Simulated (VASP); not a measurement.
# GaSb (Imm2) in VASP: further runs

GaSb is run at these levels: PBEsol; tasks: single point.

Program: VASP 6.6.1. These are calculated values, not measurements. Logs are shortened: lines on timing, memory, paths and dates and some standing lists are left out, and cuts for length are marked.

## Step 1: The cell of the first run

Symmetry: Imm2, No. 44, orthorhombic system. Conventional cell: a = 4.311 Å, b = 4.365 Å, c = 6.097 Å, α = 90.00°, β = 90.00°, γ = 90.00°. Within 3.5 Å of Ga (site symmetry mm2) lie 4 Sb at 2.65 to 2.66 Å. Within 3.5 Å of Sb (site symmetry mm2) lie 4 Ga at 2.65 to 2.66 Å.

## Step 2: Single point, PBEsol (strained cell)

INCAR reads:

```
SYSTEM = GaSb
  PREC = Accurate
  ENCUT = 500
  EDIFF = 1E-6
  ISMEAR = 0
  SIGMA = 0.1
  LREAL = .FALSE.
  LASPH = .TRUE.
  NELM = 120
  ALGO = Normal
  ISIF = 2
  LWAVE = .FALSE.
  LCHARG = .FALSE.
  GGA = PS
  NBANDS = 16
  GGA_COMPAT = .FALSE.
```

KPOINTS reads:

```
Automatic mesh
0
G
  10 10 10
  0 0 0
```

POSCAR reads:

```
GaSb
1.0
    0.0190993432      3.0673545113      3.0482551681
    3.0673545113      0.0190993432      3.0482551681
    3.0864538544      3.0864538544     -0.0000000001
Ga Sb
1 1
Direct
    0.0009201181      0.0009201181     -0.0009201181
    0.2490798819      0.2490798819      0.2509201181
```

Potentials or basis: VASP PAW PBE potentials, release 64 (Ga_d, Sb).

Started as:

```
$ cat potpaw_PBE.64/Ga_d/POTCAR potpaw_PBE.64/Sb/POTCAR > POTCAR
$ mpirun -np 1 vasp_std > vasp.out
```

OUTCAR:

```text
SYSTEM = GaSb
   PREC = Accurate
   ENCUT = 500
   EDIFF = 1E-6
   ISMEAR = 0
   LREAL = .FALSE.
   LASPH = .TRUE.
   NELM = 120
   ISIF = 2
   GGA = PS

 ion  position               nearest neighbor table
   1  0.001  0.001  0.999-   2 2.65   2 2.65   2 2.66   2 2.66
   2  0.249  0.249  0.251-   1 2.65   1 2.65   1 2.66   1 2.66

  LATTYP: Found a body centered orthorhombic cell.
 ALAT       =     4.3108838003
 B/A-ratio  =     1.0125313283
 C/A-ratio  =     1.4142135624

  Lattice vectors:

 A1 = (   3.0673545112,   0.0190993431,  -3.0482551682)
 A2 = (  -3.0673545113,  -0.0190993432,  -3.0482551681)
 A3 = (   0.0190993432,   3.0673545113,   3.0482551681)

Analysis of symmetry for initial positions (statically):
=====================================================================
 Subroutine PRICEL returns:
 Original cell was already a primitive cell.

 Routine SETGRP: Setting up the symmetry group for a
 body centered orthorhombic supercell.

 Subroutine GETGRP returns: Found  4 space group operations
 (whereof  4 operations were pure point group operations)
 out of a pool of  8 trial point group operations.

The static configuration has the point symmetry C_2v.

Analysis of symmetry for dynamics (positions and initial velocities):
=====================================================================
 Subroutine PRICEL returns:
 Original cell was already a primitive cell.

 Routine SETGRP: Setting up the symmetry group for a
 body centered orthorhombic supercell.

 Subroutine GETGRP returns: Found  4 space group operations
 (whereof  4 operations were pure point group operations)
 out of a pool of  8 trial point group operations.

The dynamic configuration has the point symmetry C_2v.

 Subroutine INISYM returns: Found  4 space group operations
 (whereof  4 operations are pure point group operations),
 and found     1 'primitive' translations

----------------------------------------------------------------------------------------

                                     Primitive cell

  volume of cell :      57.3578

  direct lattice vectors                    reciprocal lattice vectors
     0.019099343  3.067354511  3.048255168    -0.164028263  0.164028263  0.164028263
     3.067354511  0.019099343  3.048255168     0.164028263 -0.164028263  0.164028263
     3.086453854  3.086453854 -0.000000000     0.161998210  0.161998210 -0.164028263

  length of vectors
     4.324452341  4.324452341  4.364904901     0.284105285  0.284105285  0.281766058

  position of ions in fractional coordinates (direct lattice)
     0.000920118  0.000920118  0.999079882
     0.249079882  0.249079882  0.250920118

  ion indices of the primitive-cell ions
   primitive index   ion index
                 1           1
                 2           2

----------------------------------------------------------------------------------------

 KPOINTS: Automatic mesh

Automatic generation of k-mesh.
 Grid dimensions read from file:
 generate k-points for:   10   10   10

 Generating k-lattice:

  Cartesian coordinates                     Fractional coordinates (reciprocal lattice)
    -0.016402826  0.016402826  0.016402826     0.100000000  0.000000000  0.000000000
     0.016402826 -0.016402826  0.016402826     0.000000000  0.100000000  0.000000000
     0.016199821  0.016199821 -0.016402826     0.000000000  0.000000000  0.100000000

  Length of vectors
     0.028410529  0.028410529  0.028176606

  Shift w.r.t. Gamma in fractional coordinates (k-lattice)
     0.000000000  0.000000000  0.000000000

 Subroutine IBZKPT returns following result:
 ===========================================

 Found    171 irreducible k-points:

 Following reciprocal coordinates:
            Coordinates               Weight
  0.000000  0.000000  0.000000      1.000000
  0.100000 -0.000000 -0.000000      4.000000
  0.200000 -0.000000 -0.000000      4.000000
  0.300000 -0.000000  0.000000      4.000000
  0.400000 -0.000000 -0.000000      4.000000
  0.500000 -0.000000 -0.000000      2.000000
[... 16 lines left out ...]
  0.300000  0.300000  0.000000      2.000000
  0.400000  0.300000 -0.000000      4.000000
 [... further k-points ...]
   k-points           NKPTS =    171   k-points in BZ     NKDIM =    171   number of bands    NBANDS=     16
   number of dos      NEDOS =    301   number of ions     NIONS =      2
   total plane-waves  NPLWV =  32768
   dimension x,y,z NGX =    32 NGY =   32 NGZ =   32
   dimension x,y,z NGXF=    64 NGYF=   64 NGZF=   64
   ions per type =               1   1
   NGX,Y,Z   is equivalent  to a cutoff of  12.30, 12.30, 12.19 a.u.
   NGXF,Y,Z  is equivalent  to a cutoff of  24.60, 24.60, 24.38 a.u.
 SYSTEM =  GaSb
   PREC   = accura    normal or accurate (medium, high low for compatibility)
   ISTART =      0    job   : 0-new  1-cont  2-samecut
   ICHARG =      2    charge: 1-file 2-atom 10-const
   ISPIN  =      1    spin polarized calculation?
   LNONCOLLINEAR =      F non collinear calculations
   LSORBIT =      F    spin-orbit coupling
   LASPH  =      T    aspherical Exc in radial PAW
   ENCUT  =  500.0 eV  36.75 Ry    6.06 a.u.   7.88  7.88  7.96*2*pi/ulx,y,z
   NELM   =    120;   NELMIN=  2; NELMDL= -5     # of ELM steps
   EDIFF  = 0.1E-05   stopping-criterion for ELM
   LREAL  =      F    real-space projection
   EDIFFG = 0.1E-04   stopping-criterion for IOM
   NSW    =      0    number of steps for IOM
   IBRION =     -1    ionic relax: 0-MD 1-quasi-New 2-CG
   NFREE  =      0    steps in history (QN), initial steepest desc. (CG)
   ISIF   =      2    stress and relaxation
   ISYM   =      2    0-nonsym 1-usesym 2-fastsym
   POTIM  = 0.5000    time-step for ionic-motion
   TEBEG  =    0.0;   TEEND  =   0.0 temperature during run
   PSTRESS=    0.0 pullay stress
   NELECT =      18.0000    total number of electrons
   NUPDOWN=      -1.0000    fix difference up-down
   EMIN   =  10.00;   EMAX   =-10.00  energy-range for DOS
   EFERMI =   0.00;   METHOD = LEGACY
   ISMEAR =     0;   SIGMA  =   0.10  broadening in eV -4-tet -1-fermi 0-gaus
   EFERMI_NEDOS =   21; number of points for ismear=-14 and -15
   IALGO  =     38    algorithm
   IMIX   =      4    mixing-type and parameters
     AMIX     =   0.40;   BMIX     =  1.00
     AMIX_MAG =   1.60;   BMIX_MAG =  1.00
  volume/ion in A,a.u.               =      28.68       193.53
  Fermi-wavevector in a.u.,A,eV,Ry     =   1.112504  2.102327 16.839452  1.237665
  Thomas-Fermi vector in A             =   2.249079
   LORBIT       =      0    0 simple, 1 ext, 2 COOP (PROOUT), +10 PAW based schemes
   GGA     = PS    functional components
   LHFCALC =     F    Hartree Fock is set to
   AEXX    =    0.0000 exact exchange contribution
   IVDW    =     0    specifies the selected vdW correction
   LEPSILON=     F    determine dielectric tensor
   LRPA    =     F    only Hartree local field effects (RPA)
 non-spin polarized calculation
 Gauss-broadening in eV      SIGMA  =   0.10
  energy-cutoff  :      500.00
  volume of cell :       57.36
 maximum number of plane-waves:      1468
   NGX = 15   NGY = 15   NGZ = 15

 number of electron      17.9999990 magnetization

 Free energy of the ion-electron system (eV)
  ---------------------------------------------------
  ext. energy  EPLUGINS =         0.00000000
  ---------------------------------------------------
  free energy    TOTEN  =        -8.15214955 eV

  energy without entropy =       -8.15198498  energy(sigma->0) =       -8.15206727

 E-fermi :   4.7643     XC(G=0):  -9.2587

 val. band max:        4.7488180867   @ k =   0.0000   0.0000   0.0000
 cond. band min:       4.9966753961   @ k =   0.5000  -0.0000  -0.0000
 fundamental gap:      0.2478573094
 Fermi energy:         4.7643081415

 k-point     1 :       0.0000    0.0000    0.0000
  band No.  band energies     occupation
      1     -10.2821      2.00000
      2     -10.2820      2.00000
      3     -10.2813      2.00000
      4     -10.2321      2.00000
      5     -10.2314      2.00000
      6      -6.7792      2.00000
[... 8 lines left out ...]
     15      13.2573      0.00000
     16      13.3582      0.00000

 k-point     2 :       0.1000   -0.0000   -0.0000
  band No.  band energies     occupation
      1     -10.2847      2.00000
      2     -10.2809      2.00000
      3     -10.2803      2.00000
      4     -10.2323      2.00000
      5     -10.2315      2.00000
      6      -6.6752      2.00000
[... 8 lines left out ...]
     15      12.5695      0.00000
     16      12.6782      0.00000

 k-point     3 :       0.2000   -0.0000   -0.0000
  band No.  band energies     occupation
      1     -10.2921      2.00000
      2     -10.2778      2.00000
      3     -10.2773      2.00000
      4     -10.2324      2.00000
      5     -10.2318      2.00000
      6      -6.3725      2.00000
[... 8 lines left out ...]
     15      12.1283      0.00000
     16      12.2443      0.00000

 k-point     4 :       0.3000   -0.0000    0.0000
  band No.  band energies     occupation
      1     -10.3011      2.00000
      2     -10.2744      2.00000
      3     -10.2740      2.00000
      4     -10.2323      2.00000
      5     -10.2317      2.00000
      6      -5.9081      2.00000
[... 8 lines left out ...]
     15      12.4410      0.00000
     16      12.5592      0.00000
[... 324 lines left out ...]
 k-point    22 :      -0.2000    0.2000    0.0000
  band No.  band energies     occupation
      1     -10.3046      2.00000
      2     -10.2729      2.00000
      3     -10.2710      2.00000
      4     -10.2334      2.00000
      5     -10.2318      2.00000
      6      -5.7419      2.00000
[... 8 lines left out ...]
     15      13.5293      0.00000
     16      14.0591      0.00000

 k-point    23 :       0.3000    0.3000    0.0000
  band No.  band energies     occupation
      1     -10.3128      2.00000
      2     -10.2662      2.00000
      3     -10.2657      2.00000
      4     -10.2397      2.00000
      5     -10.2285      2.00000
      6      -5.5905      2.00000
[... 8 lines left out ...]
     15      14.4245      0.00000
     16      14.6573      0.00000

 k-point    24 :       0.4000    0.3000   -0.0000
  band No.  band energies     occupation
      1     -10.3181      2.00000
      2     -10.2637      2.00000
      3     -10.2626      2.00000
      4     -10.2408      2.00000
      5     -10.2283      2.00000
      6      -5.1601      2.00000
[... 8 lines left out ...]
     15      15.0102      0.00000
     16      15.1108      0.00000

 [... further k-points ...]

------------------------ aborting loop because EDIFF is reached ----------------------------------------

  FORCE on cell =-STRESS in cart. coord.  units (eV):
  Direction    XX          YY          ZZ          XY          YZ          ZX
  --------------------------------------------------------------------------------------
  -------------------------------------------------------------------------------------
  Total       -0.0919141     -0.0919141      0.0023096     -0.1711520      0.0000000      0.0000000
  in kB       -2.5674413     -2.5674413      0.0645129     -4.7807963      0.0000000      0.0000000
  external PRESSURE =      -1.6901232 kB  Pullay stress =       0.0000000 kB

 VOLUME and BASIS-vectors are now :
 -----------------------------------------------------------------------------
  energy-cutoff  :      500.00
  volume of cell :       57.36
      direct lattice vectors                 reciprocal lattice vectors
     0.019099343  3.067354511  3.048255168    -0.164028263  0.164028263  0.164028263
     3.067354511  0.019099343  3.048255168     0.164028263 -0.164028263  0.164028263
     3.086453854  3.086453854 -0.000000000     0.161998210  0.161998210 -0.164028263

 POSITION                                       TOTAL-FORCE (eV/Angst)
 -----------------------------------------------------------------------------------
      3.08645      3.08645      0.00561         0.000000      0.000000      0.000885
      1.54323      1.54323      1.51852        -0.000000     -0.000000     -0.000885
 -----------------------------------------------------------------------------------
    total drift:                                0.000002      0.000002     -0.000464

  FREE ENERGIE OF THE ION-ELECTRON SYSTEM (eV)
  ---------------------------------------------------
  free  energy   TOTEN  =        -8.1521495510 eV

  energy  without entropy=       -8.1519849849  energy(sigma->0) =       -8.15206727
```

Run time: 2.4 min. Hardware: 1 thread of Intel Xeon 8259CL, shared host; peak memory 0.29 GiB.

Results:

* Free energy: -8.1521 eV
* Pressure: -0.2 GPa
* Band gap on the k mesh: zero (filled and empty bands touch)

Stress tensor (GPa, compression positive):
```
-0.26 -0.48  0.00
-0.48 -0.26  0.00
 0.00  0.00  0.01
```

Levels at points of the mesh, in eV from the Fermi level:
| k point | band 7 | band 8 | band 9 | band 10 | band 11 | band 12 |
| --- | --- | --- | --- | --- | --- | --- |
| (0.00, 0.00, 0.00) | -0.11 | -0.09 | -0.02 | -0.02 | 2.66 | 2.70 |
| (0.50, 0.00, 0.00) | -6.43 | -1.28 | -1.20 | 0.23 | 3.61 | 3.67 |
| (0.50, 0.50, 0.00) | -6.86 | -2.72 | -2.59 | 0.74 | 1.11 | 8.57 |
| (0.00, 0.00, 0.50) | -6.45 | -1.18 | -1.17 | 0.35 | 3.69 | 3.69 |
| (0.50, 0.00, 0.50) | -6.89 | -2.62 | -2.62 | 0.80 | 1.12 | 8.58 |

Caveat: the cell differs from its parent crystal (strained cell); semilocal functionals underestimate gaps, and a narrow one can read as zero; the PAW data sets were made with another functional, which shifts forces and pressure a little; spin-orbit coupling is left out, which moves the levels of the heavy elements.

## Step 3: Single point, PBEsol (strained cell)

INCAR reads:

```
  PREC = Accurate
  ENCUT = 500
  EDIFF = 1E-6
  ISMEAR = 0
  SIGMA = 0.1
  LREAL = F
  LASPH = T
  NELM = 120
  ALGO = Normal
  ISIF = 2
  LWAVE = F
  LCHARG = F
  GGA = PS
  NBANDS = 16
  GGA_COMPAT = F
```

KPOINTS reads:

```
regular mesh
0
Gamma
  10 10 10
```

POSCAR reads:

```
GaSb
1.0
    0.0176471148      3.0688067396      3.0467740493
    3.0688067396      0.0176471148      3.0467740493
    3.0864538544      3.0864538544      0.0000000000
Ga Sb
1 1
Direct
    0.0008508618      0.0008508618     -0.0008508618
    0.2491491382      0.2491491382      0.2508508618
```

Potentials or basis: VASP PAW PBE potentials, release 64 (Ga_d, Sb).

Started as:

```
$ cat potpaw_PBE.64/Ga_d/POTCAR potpaw_PBE.64/Sb/POTCAR > POTCAR
$ mpirun -np 1 vasp_std > vasp.out
```

Wall time 2.6 min (1 thread of Intel Xeon 8259CL, shared host); peak memory 0.29 GiB.

It converged, with:

```yaml
Free_energy: -8.1522 eV
Pressure: -0.2 GPa
Band_gap_on_the_k_mesh: 0.01 eV
```

Stress tensor (GPa, compression positive):
```
-0.29 -0.44  0.00
-0.44 -0.29  0.00
 0.00  0.00  0.01
```

Levels at points of the mesh, in eV from the valence-band top:
| k point | band 6 | band 7 | band 8 | band 9 | band 10 | band 11 | band 12 | band 13 |
| --- | --- | --- | --- | --- | --- | --- | --- | --- |
| (0.00, 0.00, 0.00) | -11.52 | -0.09 | -0.07 | 0.00 | 0.01 | 2.69 | 2.72 | 2.78 |
| (0.50, 0.00, 0.00) | -9.87 | -6.41 | -1.25 | -1.17 | 0.26 | 3.63 | 3.70 | 6.26 |
| (0.50, 0.50, 0.00) | -9.05 | -6.83 | -2.70 | -2.58 | 0.76 | 1.12 | 8.59 | 8.65 |
| (0.00, 0.00, 0.50) | -9.91 | -6.42 | -1.17 | -1.15 | 0.36 | 3.70 | 3.72 | 6.32 |
| (0.50, 0.00, 0.50) | -9.08 | -6.86 | -2.60 | -2.59 | 0.83 | 1.15 | 8.60 | 8.61 |

Caveat: the cell differs from its parent crystal (strained cell); the smearing spreads over this small gap; semilocal functionals underestimate gaps, and a narrow one can read as zero; the PAW data sets were made with another functional, which shifts forces and pressure a little; spin-orbit coupling is left out, which moves the levels of the heavy elements. A k mesh can miss the band edges.

(Continued in part 2 of 2.)

The gap in the log of VASP goes by the Fermi energy; the results here count the filled bands.